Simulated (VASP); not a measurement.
Here is a VASP 6.6.1 calculation.

File INCAR:

```
PREC = Accurate
ENCUT = 500
EDIFF = 1E-6
ISMEAR = -1
SIGMA = 0.15
LREAL = F
LASPH = T
NELM = 120
ALGO = Normal
ISIF = 2
LWAVE = F
LCHARG = T
LELF = T
LVHAR = T
NBANDS = 16
GGA_COMPAT = F
```

The input KPOINTS:

```
regular mesh
0
Gamma
  7 7 4
```

POSCAR

```
K
1.0
    4.6318570260      0.0000000000      0.0000000000
   -2.3159285130      4.0113064513      0.0000000000
    0.0000000000      0.0000000000      7.6153413316
K
2
Direct
    0.3333333333      0.6666666667      0.2500000000
    0.6666666667      0.3333333333      0.7500000000
```

Potentials or basis: VASP PAW LDA potentials, release 64 (K_sv).

Launch:

```bash
$ cat potpaw_LDA.64/K_sv/POTCAR > POTCAR
$ mpirun -np 1 vasp_std > vasp.out
```

Task: Estimate the pressure.

Result: -0.3 GPa.

Task: Predict the band gap on the k mesh.

Result: Zero (bands 9 and 10 overlap by 2.25 eV).

Timing: a run of the LDA single point behind this (2 atoms in its input) took 34 s (wall time) on one MPI rank of Intel Xeon 8481C. The host was shared, so the time is rough.
